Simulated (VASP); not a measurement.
# BeZn15O15 (a cell with a defect) (vacancy hop of O beside Be) in VASP: a series of runs

Runs on BeZn15O15 (a cell with a defect) (vacancy hop of O beside Be). Level: PBE. Tasks: single point.

All numbers are computed with VASP 6.6.1; they aren't measurements. Logs are shortened: lines on timing, memory, paths and dates and some standing lists are left out, and cuts for length are marked.

## (1) The cell of the first run

The cell holds a defect, 31 atoms: a = 6.560 Å, b = 6.560 Å, c = 10.588 Å, α = 90.00°, β = 90.00°, γ = 120.00°.

## (2) Single point, PBE

Contents of INCAR:

```
SYSTEM = BeZn15O15
PREC     = Accurate       ! precision mode
ENCUT    = 520            ! plane-wave cutoff, eV
EDIFF    = 1E-6           ! SCF threshold, eV
ISMEAR   = -1             ! smearing method
SIGMA    = 0.01           ! smearing width, eV
LREAL    = Auto         
LASPH    = .TRUE.         ! aspherical terms in the spheres
NELM     = 120            ! most SCF steps
ALGO     = Normal         ! electronic algorithm
ISIF     = 2              ! what is computed and relaxed
LWAVE    = .FALSE.        ! write WAVECAR
LCHARG   = .TRUE.         ! write CHGCAR
GGA      = PE             ! functional
LELF     = .TRUE.         ! ELF
LVHAR    = .TRUE.       
NBANDS   = 157            ! bands
GGA_COMPAT= .FALSE.
```

Contents of KPOINTS:

```
regular mesh
0
G
  1 1 1
  0 0 0
```

Contents of POSCAR:

```
BeZn15O15
1.0
    6.5598299800      0.0000000000      0.0000000000
   -3.2799149900      5.6809794100      0.0000000000
    0.0000000000      0.0000000000     10.5880969600
Zn O Be
15 15 1
Direct
    0.3185979898      0.1548810401      0.2553771476
    0.1629891540      0.3261023965      0.0026606292
    0.3303810507      0.1617397166      0.7398596773
    0.1747050477      0.3393680668      0.5022569230
    0.3333267269      0.6654991555      0.2475324895
    0.1555173162      0.8262147530     -0.0039470738
    0.3306720832      0.6652567678      0.7557769853
    0.1762866622      0.8387956822      0.4973606702
    0.8259368778      0.1707457341      0.2574444690
    0.6530546272      0.3262097723      0.0023185470
    0.8334431064      0.1568812234      0.7565317951
    0.8279265783      0.6581974216      0.2538140716
    0.6666142821      0.8269468451      0.0042638446
    0.8142572099      0.6435846244      0.7388988814
    0.6747125797      0.8434580825      0.5019756638
    0.1597832525      0.3267938266      0.1925199597
    0.3253794494      0.1595842784      0.9281610319
    0.1546565921      0.3315238208      0.6899897146
    0.3433959107      0.6702295019      0.4372054787
    0.1594860719      0.8271725104      0.1857264821
    0.3313474775      0.6621071348      0.9438928485
    0.1584913836      0.8216312124      0.6850322610
    0.8176587602      0.1992385324      0.4486958344
    0.6475226141      0.3242968980      0.1905317837
    0.8257767896      0.1641378947      0.9418944724
    0.6176966600      0.3401945088      0.6331549499
    0.8272054478      0.6395150797      0.4434710995
    0.6727946171      0.8374638696      0.1941891926
    0.8217624281      0.6530275384      0.9285414591
    0.6654082771      0.8377571289      0.6889857571
    0.7336515005      0.3775012802      0.5014332623
```

Potentials or basis: VASP PAW PBE potentials, release 64 (Zn, O, Be).

Command:

```console
cat potpaw_PBE.64/Zn/POTCAR potpaw_PBE.64/O/POTCAR potpaw_PBE.64/Be/POTCAR > POTCAR
mpirun -np 1 vasp_gam > vasp.out
```

OUTCAR:

```text
SYSTEM = BeZn15O15
   PREC = Accurate
   ENCUT = 520
   EDIFF = 1E-6
   ISMEAR = -1
   LREAL = Auto
   LASPH = .TRUE.
   NELM = 120
   ISIF = 2
   GGA = PE

 ion  position               nearest neighbor table
   1  0.319  0.155  0.255-  24 1.99  16 1.99  20 2.00
   2  0.163  0.326  0.003-  21 2.01  16 2.01  25 2.02  17 2.03
   3  0.330  0.162  0.740-  17 1.99  26 2.00  22 2.02  18 2.03
   4  0.175  0.339  0.502-  18 1.99  19 2.00  23 2.12
   5  0.333  0.665  0.248-  19 2.01  28 2.01  16 2.01  20 2.02
   6  0.156  0.826  0.996-  20 2.01  21 2.01  17 2.03  29 2.03
   7  0.331  0.665  0.756-  21 1.99  22 2.01  18 2.02  30 2.03
   8  0.176  0.839  0.497-  22 1.99  19 2.01  27 2.07
   9  0.826  0.171  0.257-  28 2.01  24 2.02  16 2.02  23 2.04
  10  0.653  0.326  0.002-  24 1.99  25 2.01  29 2.01  17 2.02
  11  0.833  0.157  0.757-  30 1.95  18 1.96  25 1.96
  12  0.828  0.658  0.254-  28 2.00  27 2.01  24 2.01  20 2.02
  13  0.667  0.827  0.004-  21 2.01  28 2.01  25 2.03  29 2.04
  14  0.814  0.644  0.739-  29 2.01  30 2.02  22 2.04  26 2.08
  15  0.675  0.843  0.502-  30 1.98  19 2.00  23 2.11  27 2.12
  16  0.160  0.327  0.193-   1 1.99   2 2.01   5 2.01   9 2.02
  17  0.325  0.160  0.928-   3 1.99  10 2.02   6 2.03   2 2.03
  18  0.155  0.332  0.690-  11 1.96   4 1.99   7 2.02   3 2.03
  19  0.343  0.670  0.437-   4 2.00  15 2.00   5 2.01   8 2.01
  20  0.159  0.827  0.186-   1 2.00   6 2.01   5 2.02  12 2.02
  21  0.331  0.662  0.944-   7 1.99   2 2.01   6 2.01  13 2.01
  22  0.158  0.822  0.685-   8 1.99   7 2.01   3 2.02  14 2.04
  23  0.818  0.199  0.449-  31 1.62   9 2.04  15 2.11   4 2.12
  24  0.648  0.324  0.191-   1 1.99  10 1.99  12 2.01   9 2.02
  25  0.826  0.164  0.942-  11 1.96  10 2.01   2 2.02  13 2.03
  26  0.618  0.340  0.633-  31 1.55   3 2.00  14 2.08
  27  0.827  0.640  0.443-  31 1.63  12 2.01   8 2.07  15 2.12
  28  0.673  0.837  0.194-  12 2.00   5 2.01   9 2.01  13 2.01
  29  0.822  0.653  0.929-  14 2.01  10 2.01   6 2.03  13 2.04
  30  0.665  0.838  0.689-  11 1.95  15 1.98  14 2.02   7 2.03
  31  0.734  0.378  0.501-  26 1.55  23 1.62  27 1.63

  LATTYP: Found a hexagonal cell.
 ALAT       =     6.5598299800
 C/A-ratio  =     1.6140810040

  Lattice vectors:

 A1 = (   6.5598299800,   0.0000000000,   0.0000000000)
 A2 = (  -3.2799149900,   5.6809794100,   0.0000000000)
 A3 = (   0.0000000000,   0.0000000000,  10.5880969600)

Analysis of symmetry for initial positions (statically):
=====================================================================
 Subroutine PRICEL returns:
 Original cell was already a primitive cell.

 Routine SETGRP: Setting up the symmetry group for a
 hexagonal supercell.

 Subroutine GETGRP returns: Found  1 space group operations
 (whereof  1 operations were pure point group operations)
[... 159 lines left out ...]
   TEBEG  =    0.0;   TEEND  =   0.0 temperature during run
   PSTRESS=    0.0 pullay stress
   NELECT =     272.0000    total number of electrons
   NUPDOWN=      -1.0000    fix difference up-down
   EMIN   =  10.00;   EMAX   =-10.00  energy-range for DOS
   EFERMI =   0.00;   METHOD = LEGACY
   ISMEAR =    -1;   SIGMA  =   0.01  broadening in eV -4-tet -1-fermi 0-gaus
   EFERMI_NEDOS =   21; number of points for ismear=-14 and -15
   IALGO  =     38    algorithm
   IMIX   =      4    mixing-type and parameters
     AMIX     =   0.40;   BMIX     =  1.00
     AMIX_MAG =   1.60;   BMIX_MAG =  1.00
  volume/ion in A,a.u.               =      12.73        85.90
  Fermi-wavevector in a.u.,A,eV,Ry     =   1.446172  2.732868 28.455401  2.091413
  Thomas-Fermi vector in A             =   2.564271
   LORBIT       =      0    0 simple, 1 ext, 2 COOP (PROOUT), +10 PAW based schemes
   GGA     = PE    functional components
   LHFCALC =     F    Hartree Fock is set to
   AEXX    =    0.0000 exact exchange contribution
   IVDW    =     0    specifies the selected vdW correction
   LEPSILON=     F    determine dielectric tensor
   LRPA    =     F    only Hartree local field effects (RPA)
 non-spin polarized calculation
  energy-cutoff  :      520.00
  volume of cell :      394.58
 maximum number of plane-waves:      5306
 NGX is ok and might be reduce to    50
   NGX = 25   NGY = 25   NGZ = 39

 number of electron     272.0000013 magnetization

 Free energy of the ion-electron system (eV)
  ---------------------------------------------------
  ext. energy  EPLUGINS =         0.00000000
  ---------------------------------------------------
  free energy    TOTEN  =      -134.85818514 eV

  energy without entropy =     -134.85818514  energy(sigma->0) =     -134.85818514

 E-fermi :   1.0764     XC(G=0): -10.4934

 val. band max:        0.8114667672   @ k =   0.0000   0.0000   0.0000
 cond. band min:       2.6909902313   @ k =   0.0000   0.0000   0.0000
 fundamental gap:      1.8795234641
 Fermi energy:         1.0764250506

 k-point     1 :       0.0000    0.0000    0.0000
  band No.  band energies     occupation
      1     -16.8917      2.00000
      2     -16.5571      2.00000
      3     -16.5286      2.00000
      4     -16.4556      2.00000
      5     -16.3539      2.00000
      6     -16.2173      2.00000
[... 140 lines left out ...]
    147       6.4005      0.00000
    148       6.4983      0.00000
 [bands above 148 left out]

------------------------ aborting loop because EDIFF is reached ----------------------------------------

  FORCE on cell =-STRESS in cart. coord.  units (eV):
  Direction    XX          YY          ZZ          XY          YZ          ZX
  --------------------------------------------------------------------------------------
  -------------------------------------------------------------------------------------
  Total        2.0305144      0.1315214     -8.7613026      1.9113015      0.0640512      0.9321995
  in kB        8.2448536      0.5340394    -35.5750528      7.7607926      0.2600785      3.7851731
  external PRESSURE =      -8.9320533 kB  Pullay stress =       0.0000000 kB

 VOLUME and BASIS-vectors are now :
 -----------------------------------------------------------------------------
  energy-cutoff  :      520.00
  volume of cell :      394.58
      direct lattice vectors                 reciprocal lattice vectors
     6.559829980  0.000000000  0.000000000     0.152442975  0.088012993  0.000000000
    -3.279914990  5.680979410  0.000000000     0.000000000  0.176025986  0.000000000
     0.000000000  0.000000000 10.588096960     0.000000000  0.000000000  0.094445678

 POSITION                                       TOTAL-FORCE (eV/Angst)
 -----------------------------------------------------------------------------------
      1.58195      0.87988      2.70396        -0.005614     -0.000678      0.116634
     -0.00041      1.85258      0.02817         0.004698     -0.008872     -0.030217
      1.63675      0.91884      7.83371        -0.029519     -0.022153      0.022609
      0.03294      1.92794      5.31794        -0.078164     -0.110259     -0.105753
      0.00379      3.78069      2.62090         0.001572      0.006297     -0.020641
     -1.68975      4.69371     10.54630        -0.004533      0.015981     -0.017733
[... 23 lines left out ...]
      1.61719      4.75928      7.29505        -0.000865     -0.007374      0.002675
      3.57446      2.14458      5.30922         0.007107     -0.004148      0.068535
 -----------------------------------------------------------------------------------
    total drift:                               -0.004854      0.005067     -0.000290

  FREE ENERGIE OF THE ION-ELECTRON SYSTEM (eV)
  ---------------------------------------------------
  free  energy   TOTEN  =      -134.8581851377 eV

  energy  without entropy=     -134.8581851377  energy(sigma->0) =     -134.85818514
```

It took 1.8 min on 1 thread of Intel Xeon 6975P-C (Granite Rapids), shared host; peak memory 0.46 GiB.

What came out:

```
Free energy            : -134.8582 eV
Pressure               : -0.9 GPa
Largest force          : 0.601 eV/Å
Band gap on the k mesh : 1.88 eV
```

Forces in eV/Å, atoms in the order of the input:
```
Zn  -0.006 -0.001  0.117
Zn   0.005 -0.009 -0.030
Zn  -0.030 -0.022  0.023
Zn  -0.078 -0.110 -0.106
Zn   0.002  0.006 -0.021
Zn  -0.005  0.016 -0.018
Zn   0.017  0.003 -0.017
Zn  -0.072  0.076 -0.060
Zn  -0.026 -0.008  0.000
Zn  -0.023  0.001 -0.020
Zn  -0.077  0.052 -0.085
Zn  -0.020 -0.014  0.021
Zn  -0.001  0.008 -0.053
Zn   0.015 -0.003 -0.004
Zn   0.005 -0.008  0.001
O   -0.004 -0.005  0.004
O   -0.016  0.005  0.005
O    0.046 -0.001 -0.074
O   -0.009 -0.011 -0.043
O   -0.010  0.000  0.024
O    0.007 -0.001 -0.019
O    0.005  0.025 -0.022
O   -0.084 -0.034 -0.010
O   -0.028 -0.004  0.009
O    0.001  0.001 -0.056
O    0.468  0.103  0.362
O   -0.086 -0.074  0.027
O    0.001 -0.007 -0.002
O   -0.005  0.027 -0.024
O   -0.001 -0.007  0.003
Be   0.007 -0.004  0.069
```

Stress tensor (GPa, compression positive):
```
 0.82  0.78  0.38
 0.78  0.05  0.03
 0.38  0.03 -3.56
```

Levels at points of the mesh, in eV from the valence-band top:
```
           k point  band 133  band 134  band 135  band 136  band 137  band 138  band 139  band 140
(0.00, 0.00, 0.00)     -0.36     -0.30     -0.03      0.00      1.88      2.84      3.70      4.43
```

Caveat: the k points lie up to 1.11 Å⁻¹ apart.

## (3) Single point, PBE

Contents of INCAR:

```
SYSTEM = BeZn15O15
  ALGO = Normal
  EDIFF = 1E-6
  ENCUT = 520
  GGA = PE
  GGA_COMPAT = .FALSE.
  ISIF = 2
  ISMEAR = -1
  LASPH = .TRUE.
  LCHARG = .TRUE.
  LELF = .TRUE.
  LREAL = Auto
  LVHAR = .TRUE.
  LWAVE = .FALSE.
  NBANDS = 157
  NELM = 120
  PREC = Accurate
  SIGMA = 0.01
```

Contents of KPOINTS:

```
k-points
0
G
  1 1 1
  0 0 0
```

Contents of POSCAR:

```
BeZn15O15
1.0
    6.5598299800      0.0000000000      0.0000000000
   -3.2799149900      5.6809794100      0.0000000000
    0.0000000000      0.0000000000     10.5880969600
Zn O Be
15 15 1
Direct
    0.3169493386      0.1527785858      0.2480301238
    0.1616294993      0.3244431755      0.0014609802
    0.3305266279      0.1613436582      0.7379663248
    0.1954197221      0.3472334359      0.5098231552
    0.3307038285      0.6637564983      0.2470459054
    0.1512569353      0.8232395618     -0.0068800843
    0.3259816291      0.6631629387      0.7565410508
    0.1768783623      0.8325157792      0.4992952010
    0.8254063529      0.1699853019      0.2580679050
    0.6489335971      0.3231404072      0.0010215245
    0.8317857486      0.1469660317      0.7621122125
    0.8267361205      0.6584632209      0.2516418210
    0.6617422433      0.8222492396      0.0055079775
    0.8087029703      0.6448752470      0.7374911686
    0.6795998072      0.8485440013      0.4996633503
    0.1587840123      0.3256051231      0.1916945045
    0.3222625919      0.1564869252      0.9247404927
    0.1445012613      0.3292999085      0.6957880182
    0.3468030430      0.6719003405      0.4364295130
    0.1577296366      0.8253999287      0.1826327250
    0.3287342502      0.6602926589      0.9438821762
    0.1476456288      0.8140717764      0.6857223756
    0.8255348917      0.2034408007      0.4492731808
    0.6462999196      0.3234192324      0.1898653750
    0.8223353164      0.1592019500      0.9456848608
    0.5318389467      0.3190680461      0.5906424945
    0.8365146441      0.6462721892      0.4401047721
    0.6699160850      0.8362163735      0.1947110994
    0.8155028848      0.6487479947      0.9260190983
    0.6620056351      0.8356242221      0.6870485818
    0.7273440906      0.3761391911      0.4913080244
```

Potentials or basis: VASP PAW PBE potentials, release 64 (Zn, O, Be).

Command:

```console
cat potpaw_PBE.64/Zn/POTCAR potpaw_PBE.64/O/POTCAR potpaw_PBE.64/Be/POTCAR > POTCAR
mpirun -np 1 vasp_gam > vasp.out
```

Run time: 1.7 min. Hardware: 1 thread of Intel Xeon 6975P-C (Granite Rapids), shared host; peak memory 0.45 GiB.

It converged, with:

| Property | Result |
| --- | --- |
| Free energy | -134.5113 eV |
| Pressure | -0.3 GPa |
| Largest force | 0.080 eV/Å |
| Band gap on the k mesh | 2.07 eV |

Forces on the atoms (eV/Å):
```
Zn  -0.019 -0.021  0.060
Zn  -0.005 -0.012  0.011
Zn   0.015 -0.006  0.025
Zn   0.039 -0.006 -0.063
Zn  -0.010  0.002  0.015
Zn  -0.017 -0.002  0.009
Zn   0.003  0.003 -0.009
Zn   0.027  0.044 -0.059
Zn   0.014 -0.004  0.000
Zn   0.007  0.000 -0.002
Zn  -0.068  0.029  0.030
Zn   0.005  0.012 -0.007
Zn   0.017  0.007  0.013
Zn   0.005 -0.069  0.002
Zn   0.004  0.002 -0.056
O   -0.022 -0.014 -0.006
O    0.014  0.006  0.010
O    0.017  0.059  0.019
O    0.000 -0.003 -0.007
O   -0.014 -0.014 -0.005
O   -0.008  0.000 -0.011
O    0.037 -0.018  0.033
O   -0.026  0.017  0.020
O    0.023  0.012 -0.014
O   -0.021  0.017  0.020
O    0.027  0.024 -0.039
O   -0.024 -0.020  0.016
O    0.019  0.024  0.001
O    0.007 -0.013  0.008
O   -0.061 -0.047  0.005
Be   0.015 -0.009 -0.020
```

Stress tensor (GPa, compression positive):
```
 0.84  0.70 -0.12
 0.70  0.41 -0.49
-0.12 -0.49 -2.17
```

Levels at points of the mesh, in eV from the valence-band top:
```csv
k point,band 134,band 135,band 136,band 137,band 138,band 139
"(0.00, 0.00, 0.00)",-0.12,-0.04,0.00,2.07,2.76,3.66
```

Caveat: the k points lie up to 1.11 Å⁻¹ apart.

[end of part 1 of 2]
